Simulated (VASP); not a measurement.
# H2CS2O: single point with LDA

System: H2CS2O.

```xyz
18
Lattice="6.7824 0.0000 0.0000 0.0000 6.7824 0.0000 0.0000 0.0000 6.7824" Properties=species:S:1:pos:R:3 pbc="T T T"
O     2.1919    6.6961    5.7782
O     1.7909    2.1950    0.4856
O     3.2389    4.5213    6.7251
H     1.4736    6.1036    5.4833
H     2.7282    6.0731    6.3193
H     2.1235    3.0573    0.1977
H     1.8737    1.5057   -0.1630
H     3.8938    3.9745    6.3426
H     3.2844    4.3243    7.6898
S     5.1128    0.2228    7.8555
S     6.0177    1.3383    5.0788
S     0.2758    4.0133    4.3663
S     0.8362    5.7687    1.8343
S     3.3078    2.9425    2.5629
S     4.2774    5.5443    4.0122
C     5.5969    0.9090    6.4887
C     0.6293    4.9019    3.1344
C     3.8995    4.1887    3.3519
```

```yaml
Program: VASP 6.6.1
Task: single point
Functional: LDA
Potentials_or_basis: VASP PAW LDA potentials, release 64 (O, H, S, C)
Cutoff: 520 eV
k_mesh: 1 × 1 × 1
Occupations: fermi-dirac, width 0.05 eV
Spin: no spin polarisation
Dipole_correction: no
Further_INCAR_settings: ALGO = Normal; EDIFF = 1e-06; NBANDS = 51
```

The pressure is -0.7 GPa and the largest force is 2.990 eV/Å.

Forces in eV/Å, atoms in the order of the input:
```
O   -0.392  0.596  0.058
O   -0.702  0.786  1.951
O   -1.600  1.128  1.010
H   -0.267  0.057 -0.247
H    0.446 -0.275  0.068
H    0.095  0.317 -0.741
H    0.406 -1.430 -1.564
H    1.835 -1.241 -1.224
H    0.098 -0.024  0.448
S    0.673  1.486 -1.826
S    0.198  0.457 -0.424
S    0.519  0.349 -0.187
S    0.020 -0.800  1.410
S    0.715  0.869  1.111
S   -0.208 -0.602 -0.242
C   -1.154 -1.747  2.134
C   -0.073  0.313 -1.003
C   -0.612 -0.239 -0.729
```

Stress tensor (GPa, compression positive):
```
 1.20 -1.25  0.31
-1.25 -1.48  0.94
 0.31  0.94 -1.94
```

Levels at points of the mesh, in eV from the Fermi level:
```
           k point  band 33  band 34  band 35  band 36  band 37  band 38  band 39  band 40
(0.00, 0.00, 0.00)    -1.88    -1.60    -1.45    -1.25     1.93     2.04     2.16     2.25
```

Run time: 38 s on 1 thread of Intel Xeon 8481C, on a shared host, peak memory 0.26 GiB.

Caveat: the k points lie up to 0.93 Å⁻¹ apart, too coarse for converged energies, forces and pressures; the atoms stand as in a frame of molecular dynamics.
